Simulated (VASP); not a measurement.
A run of VASP 6.6.1 is set up as follows.

INCAR

```
SYSTEM = BP
ALGO = Normal ; EDIFF = 1E-6
ENCUT = 500 ; GGA = PE
GGA_COMPAT = .FALSE. ; ISIF = 2
ISMEAR = 0 ; LASPH = .TRUE.
LCHARG = .FALSE. ; LREAL = .FALSE.
LWAVE = .FALSE. ; NBANDS = 11
NELM = 120 ; PREC = Accurate
SIGMA = 0.01
```

The input KPOINTS:

```
k-points
0
G
  10 10 10
  0 0 0
```

The input POSCAR:

```
BP
1.0
    0.0000000000      2.1982866375      2.1982866375
    2.1982866375      0.0000000000      2.1982866375
    2.1982866375      2.1982866375      0.0000000000
B P
1 1
Direct
    0.0000000000      0.0000000000      0.0000000000
    0.7500000000      0.7500000000      0.7500000000
```

Potentials or basis: VASP PAW PBE potentials, release 64 (B, P).

Run with:

```console
$ cat potpaw_PBE.64/B/POTCAR potpaw_PBE.64/P/POTCAR > POTCAR
$ mpirun -np 1 vasp_std > vasp.out
```

(1) Predict the pressure.

(2) What does it give for the band gap on the k mesh?

Results:

(1) 19.7 GPa.

(2) 1.11 eV (least direct gap 3.56 eV).

Caveat: the cell stands under pressure.

The PBE single point behind this (2 atoms in its input) took 10 s of wall time on one MPI rank of Intel Xeon 8259CL. The host was shared, so the time is rough.
